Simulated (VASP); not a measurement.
Wanted: the native input for a VASP 6.6.1 run.

```
Task                   : single point
Functional             : LDA
Potentials or basis    : VASP PAW LDA potentials, release 64 (Si, O_h)
Cutoff                 : 1340 eV
k mesh                 : 6 × 6 × 10
Occupations            : gaussian, width 0.05 eV
Spin                   : no spin polarisation
Dipole correction      : no
Further INCAR settings : ALGO = Normal; EDIFF = 1e-06; NBANDS = 25
```

The structure of SiO2 lies in POSCAR:

```
SiO2
1.0
    4.2666947603      0.0000000000      0.0000000000
    0.0000000000      4.2666947603      0.0000000000
    0.0000000000      0.0000000000      2.3624688888
Si O
2 4
Direct
    0.5000000000      0.5000000000      0.5000000000
    0.0000000000      0.0000000000      0.0000000000
    0.6944252994      0.6944252994      0.0000000000
    0.1944252994      0.8055747006      0.5000000000
    0.3055747006      0.3055747006      0.0000000000
    0.8055747006      0.1944252994      0.5000000000
```

These files were run (other wordings do the same):

INCAR

```
  PREC = Accurate
  ENCUT = 1340
  EDIFF = 1E-6
  ISMEAR = 0
  SIGMA = 0.05
  LREAL = F
  LASPH = T
  NELM = 120
  ALGO = Normal
  ISIF = 2
  LWAVE = F
  LCHARG = F
  NBANDS = 25
  GGA_COMPAT = F
```

KPOINTS

```
Automatic mesh
0
Gamma
  6 6 10
```

Potentials or basis: VASP PAW LDA potentials, release 64 (Si, O_h).

Run with:

```console
$ cat potpaw_LDA.64/Si/POTCAR potpaw_LDA.64/O_h/POTCAR > POTCAR
$ mpirun -np 1 vasp_std > vasp.out
```

It gave:

The pressure is 39.4 GPa and the largest force is 0.007 eV/Å. The band gap on the k mesh is 7.01 eV.

Caveat: the stress differs along the axes, from 5 to 108 GPa.

Run time: 7.2 min on 1 thread of AMD EPYC 7R43 64-Core Processor (Zen 3), on a shared host, peak memory 0.31 GiB.
